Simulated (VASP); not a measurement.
# CeO2 (P1) in VASP: single point with PBE

Aim: the single point of CeO2 with PBE.

Everything below comes from runs of VASP 6.6.1. Logs are shortened: lines on timing, memory, paths and dates and some standing lists are left out, and cuts for length are marked.

## Step 1: The cell of the first run

The typed cell holds 3 atoms: a = 3.888 Å, b = 3.839 Å, c = 3.841 Å, α = 61.02°, β = 60.91°, γ = 60.36°.

## Step 2: Single point, PBE (atoms moved at random and the cell strained at random)

INCAR reads:

```
SYSTEM = CeO2
PREC = Accurate ; ENCUT = 520
EDIFF = 1E-6 ; ISMEAR = 0
SIGMA = 0.05 ; LREAL = .FALSE.
LASPH = .TRUE. ; NELM = 60
ALGO = Normal ; ISIF = 2
LWAVE = .FALSE. ; LCHARG = .FALSE.
GGA = PE ; NBANDS = 19
```

KPOINTS reads:

```
regular mesh
0
G
  10 10 10
  0 0 0
```

POSCAR reads:

```
CeO2
1.0
    1.9668525446      1.1533695844      3.1492786792
   -1.9175789096      1.1424223232      3.1229854557
    0.0151562112     -2.2435353341      3.1176637087
Ce O
1 2
Direct
    0.0072340379     -0.0057384396     -0.0504805212
    0.2290923593      0.2933072023      0.2889878155
    0.7636736027      0.7124312373      0.7614927057
```

Potentials or basis: VASP PAW PBE potentials, release 64 (Ce, O).

Command:

```sh
cat potpaw_PBE.64/Ce/POTCAR potpaw_PBE.64/O/POTCAR > POTCAR
mpirun -np 1 vasp_std > vasp.out
```

OUTCAR:

```text
SYSTEM = CeO2
   PREC = Accurate
   ENCUT = 520
   EDIFF = 1E-6
   ISMEAR = 0
   LREAL = .FALSE.
   LASPH = .TRUE.
   NELM = 60
   ISIF = 2
   GGA = PE

 ion  position               nearest neighbor table
   1  0.007  0.994  0.950-   2 2.13   3 2.24   2 2.25   3 2.27   3 2.43   2 2.52
   2  0.229  0.293  0.289-   1 2.13   1 2.25   1 2.52
   3  0.764  0.712  0.761-   1 2.24   1 2.27   1 2.43

  Warning from LATTYP: Got some problem with cell dimensions!
  Tried to take original basis but could not verify dimensions!
  LATTYP: Found a triclinic cell.
 ALAT       =     3.8880234734
 B/A-ratio  =     0.9991029872
 C/A-ratio  =     0.9879131419
 COS(alpha) =     0.0077936540
 COS(beta)  =     0.4861771957
 COS(gamma) =     0.5121796643

  Lattice vectors:

 A1 = (  -1.9668525446,  -1.1533695844,  -3.1492786792)
 A2 = (  -3.8844314542,  -0.0109472612,  -0.0262932235)
 A3 = (  -0.0151562112,   2.2435353341,  -3.1176637087)

Analysis of symmetry for initial positions (statically):
=====================================================================
 Subroutine PRICEL returns:
 Original cell was already a primitive cell.

 Routine SETGRP: Setting up the symmetry group for a
 triclinic supercell.

 Subroutine GETGRP returns: Found  1 space group operations
 (whereof  1 operations were pure point group operations)
 out of a pool of  2 trial point group operations.

The static configuration has the point symmetry C_1 .

Analysis of symmetry for dynamics (positions and initial velocities):
=====================================================================
 Subroutine PRICEL returns:
 Original cell was already a primitive cell.

 Routine SETGRP: Setting up the symmetry group for a
 triclinic supercell.

 Subroutine GETGRP returns: Found  1 space group operations
 (whereof  1 operations were pure point group operations)
 out of a pool of  2 trial point group operations.

The dynamic configuration has the point symmetry C_1 .

 Subroutine INISYM returns: Found  1 space group operations
 (whereof  1 operations are pure point group operations),
 and found     1 'primitive' translations

----------------------------------------------------------------------------------------

                                     Primitive cell

  volume of cell :      41.2301

  direct lattice vectors                    reciprocal lattice vectors
     1.966852545  1.153369584  3.149278679     0.256322597  0.146147906  0.103924972
    -1.917578910  1.142422323  3.122985456    -0.258581130  0.147568102  0.107450127
     0.015156211 -2.243535334  3.117663709     0.000100659 -0.295449929  0.108140630

  length of vectors
     3.888023473  3.838655467  3.841029485     0.312827243  0.316521841  0.314618923

  position of ions in fractional coordinates (direct lattice)
     0.007234038  0.994261560  0.949519479
     0.229092359  0.293307202  0.288987816
     0.763673603  0.712431237  0.761492706

  ion indices of the primitive-cell ions
   primitive index   ion index
                 1           1
                 2           2
                 3           3

----------------------------------------------------------------------------------------

 KPOINTS: regular mesh

Automatic generation of k-mesh.
 Grid dimensions read from file:
 generate k-points for:   10   10   10

 Generating k-lattice:

  Cartesian coordinates                     Fractional coordinates (reciprocal lattice)
     0.025632260  0.014614791  0.010392497     0.100000000 -0.000000000 -0.000000000
    -0.025858113  0.014756810  0.010745013     0.000000000  0.100000000  0.000000000
     0.000010066 -0.029544993  0.010814063    -0.000000000 -0.000000000  0.100000000

  Length of vectors
     0.031282724  0.031652184  0.031461892

  Shift w.r.t. Gamma in fractional coordinates (k-lattice)
     0.000000000  0.000000000  0.000000000

 Subroutine IBZKPT returns following result:
 ===========================================

 Found    504 irreducible k-points:

 Following reciprocal coordinates:
            Coordinates               Weight
  0.000000  0.000000  0.000000      1.000000
  0.100000 -0.000000 -0.000000      2.000000
  0.200000 -0.000000 -0.000000      2.000000
  0.300000 -0.000000  0.000000      2.000000
  0.400000 -0.000000  0.000000      2.000000
  0.500000 -0.000000  0.000000      1.000000
[... 16 lines left out ...]
 -0.400000  0.200000  0.000000      2.000000
 -0.300000  0.200000 -0.000000      2.000000
 [... further k-points ...]
   k-points           NKPTS =    504   k-points in BZ     NKDIM =    504   number of bands    NBANDS=     19
   number of dos      NEDOS =    301   number of ions     NIONS =      3
   total plane-waves  NPLWV =  27000
   dimension x,y,z NGX =    30 NGY =   30 NGZ =   30
   dimension x,y,z NGXF=    60 NGYF=   60 NGZF=   60
   ions per type =               1   2
   NGX,Y,Z   is equivalent  to a cutoff of  12.83, 12.99, 12.98 a.u.
   NGXF,Y,Z  is equivalent  to a cutoff of  25.66, 25.99, 25.97 a.u.
 SYSTEM =  CeO2
   PREC   = accura    normal or accurate (medium, high low for compatibility)
   ISTART =      0    job   : 0-new  1-cont  2-samecut
   ICHARG =      2    charge: 1-file 2-atom 10-const
   ISPIN  =      1    spin polarized calculation?
   LNONCOLLINEAR =      F non collinear calculations
   LSORBIT =      F    spin-orbit coupling
   LASPH  =      T    aspherical Exc in radial PAW
   ENCUT  =  520.0 eV  38.22 Ry    6.18 a.u.   7.23  7.14  7.14*2*pi/ulx,y,z
   NELM   =     60;   NELMIN=  2; NELMDL= -5     # of ELM steps
   EDIFF  = 0.1E-05   stopping-criterion for ELM
   LREAL  =      F    real-space projection
   EDIFFG = 0.1E-04   stopping-criterion for IOM
   NSW    =      0    number of steps for IOM
   IBRION =     -1    ionic relax: 0-MD 1-quasi-New 2-CG
   NFREE  =      0    steps in history (QN), initial steepest desc. (CG)
   ISIF   =      2    stress and relaxation
   ISYM   =      2    0-nonsym 1-usesym 2-fastsym
   POTIM  = 0.5000    time-step for ionic-motion
   TEBEG  =    0.0;   TEEND  =   0.0 temperature during run
   PSTRESS=    0.0 pullay stress
   NELECT =      24.0000    total number of electrons
   NUPDOWN=      -1.0000    fix difference up-down
   EMIN   =  10.00;   EMAX   =-10.00  energy-range for DOS
   EFERMI =   0.00;   METHOD = LEGACY
   ISMEAR =     0;   SIGMA  =   0.05  broadening in eV -4-tet -1-fermi 0-gaus
   EFERMI_NEDOS =   21; number of points for ismear=-14 and -15
   IALGO  =     38    algorithm
   IMIX   =      4    mixing-type and parameters
     AMIX     =   0.40;   BMIX     =  1.00
     AMIX_MAG =   1.60;   BMIX_MAG =  1.00
  volume/ion in A,a.u.               =      13.74        92.74
  Fermi-wavevector in a.u.,A,eV,Ry     =   1.366911  2.583088 25.421755  1.868446
  Thomas-Fermi vector in A             =   2.493010
   LORBIT       =      0    0 simple, 1 ext, 2 COOP (PROOUT), +10 PAW based schemes
   GGA     = PE    functional components
   LHFCALC =     F    Hartree Fock is set to
   AEXX    =    0.0000 exact exchange contribution
   IVDW    =     0    specifies the selected vdW correction
   LEPSILON=     F    determine dielectric tensor
   LRPA    =     F    only Hartree local field effects (RPA)
 non-spin polarized calculation
 Gauss-broadening in eV      SIGMA  =   0.05
  energy-cutoff  :      520.00
  volume of cell :       41.23
 maximum number of plane-waves:      1124
 NGX is ok and might be reduce to    30

 number of electron      24.0000002 magnetization

 Free energy of the ion-electron system (eV)
  ---------------------------------------------------
  ext. energy  EPLUGINS =         0.00000000
  ---------------------------------------------------
  free energy    TOTEN  =       -25.72395798 eV

  energy without entropy =      -25.72395798  energy(sigma->0) =      -25.72395798

 E-fermi :   5.2800     XC(G=0): -11.0773

 val. band max:        5.0584249184   @ k =  -0.4000  -0.4000   0.3000
 cond. band min:       6.8946161728   @ k =  -0.3000  -0.3000   0.4000
 fundamental gap:      1.8361912544
 Fermi energy:         5.2799954693

 k-point     1 :       0.0000    0.0000    0.0000
  band No.  band energies     occupation
      1     -27.5100      2.00000
      2     -11.6242      2.00000
      3     -10.6770      2.00000
      4      -9.9102      2.00000
      5      -9.5791      2.00000
      6      -9.3894      2.00000
[... 11 lines left out ...]
     18       7.7009      0.00000
     19       7.8704      0.00000

 k-point     2 :       0.1000   -0.0000   -0.0000
  band No.  band energies     occupation
      1     -27.4951      2.00000
      2     -11.8262      2.00000
      3     -10.8367      2.00000
      4      -9.9327      2.00000
      5      -9.5719      2.00000
      6      -9.0915      2.00000
[... 11 lines left out ...]
     18       7.6837      0.00000
     19       7.8289      0.00000

 k-point     3 :       0.2000   -0.0000   -0.0000
  band No.  band energies     occupation
      1     -27.4555      2.00000
      2     -12.2687      2.00000
      3     -11.1400      2.00000
      4      -9.9823      2.00000
      5      -9.5120      2.00000
      6      -8.5546      2.00000
[... 11 lines left out ...]
     18       7.6505      0.00000
     19       7.7383      0.00000

 k-point     4 :       0.3000   -0.0000    0.0000
  band No.  band energies     occupation
      1     -27.4057      2.00000
      2     -12.7187      2.00000
      3     -11.4192      2.00000
      4     -10.0431      2.00000
      5      -9.4673      2.00000
      6      -8.0385      2.00000
[... 407 lines left out ...]
     18       7.6233      0.00000
     19       7.8809      0.00000

 k-point    23 :      -0.4000    0.2000    0.0000
  band No.  band energies     occupation
      1     -27.3144      2.00000
      2     -12.9832      2.00000
      3     -12.7126      2.00000
      4     -10.1556      2.00000
      5      -8.3017      2.00000
      6      -7.7110      2.00000
[... 11 lines left out ...]
     18       7.6498      0.00000
     19       7.8472      0.00000

 k-point    24 :      -0.3000    0.2000   -0.0000
  band No.  band energies     occupation
      1     -27.3349      2.00000
      2     -13.0457      2.00000
      3     -12.4113      2.00000
      4     -10.0932      2.00000
      5      -8.5440      2.00000
      6      -7.6744      2.00000
[... 11 lines left out ...]
     18       7.6512      0.00000
     19       7.7731      0.00000

 [... further k-points ...]

------------------------ aborting loop because EDIFF is reached ----------------------------------------

  FORCE on cell =-STRESS in cart. coord.  units (eV):
  Direction    XX          YY          ZZ          XY          YZ          ZX
  --------------------------------------------------------------------------------------
  -------------------------------------------------------------------------------------
  Total        1.3816873      1.6393856      1.0444203     -0.0152804     -0.5694387     -0.7890935
  in kB       53.6914981     63.7054938     40.5855173     -0.5937882    -22.1280281    -30.6636785
  external PRESSURE =      52.6608364 kB  Pullay stress =       0.0000000 kB

 VOLUME and BASIS-vectors are now :
 -----------------------------------------------------------------------------
  energy-cutoff  :      520.00
  volume of cell :       41.23
      direct lattice vectors                 reciprocal lattice vectors
     1.966852545  1.153369584  3.149278679     0.256322597  0.146147906  0.103924972
    -1.917578910  1.142422323  3.122985456    -0.258581130  0.147568102  0.107450127
     0.015156211 -2.243535334  3.117663709     0.000100659 -0.295449929  0.108140630

 POSITION                                       TOTAL-FORCE (eV/Angst)
 -----------------------------------------------------------------------------------
     -1.87796     -0.98607      6.08813        -0.204433     -1.244374      1.102477
     -0.10747     -0.04905      2.53844         1.394787      1.028041     -1.560243
      0.14743     -0.01374      7.00401        -1.190354      0.216333      0.457766
 -----------------------------------------------------------------------------------
    total drift:                                0.000063     -0.000167      0.000008

  FREE ENERGIE OF THE ION-ELECTRON SYSTEM (eV)
  ---------------------------------------------------
  free  energy   TOTEN  =       -25.7239579752 eV

  energy  without entropy=      -25.7239579752  energy(sigma->0) =      -25.72395798
```

Run time: 7.2 min. Hardware: 1 thread of Intel Xeon Platinum 8488C (Sapphire Rapids), shared host; peak memory 0.52 GiB.

Results:

```yaml
Free_energy: -25.7240 eV
Pressure: 5.3 GPa
Largest_force: 2.332 eV/Å
Band_gap_on_the_k_mesh: 1.84 eV (least direct gap 1.84 eV)
```

Forces on the atoms (eV/Å):
```
Ce  -0.204 -1.244  1.102
O    1.395  1.028 -1.560
O   -1.190  0.216  0.458
```

Caveat: the cell differs from its parent crystal (atoms moved at random and the cell strained at random); the cell stands under pressure; spin-orbit coupling is left out, which moves the levels of the heavy elements; forces of over 1 eV/Å act on the atoms, so gaps and moduli don't describe the material at rest. Spin polarisation is off, so any magnetic state and its effect on volume and gap are missing.
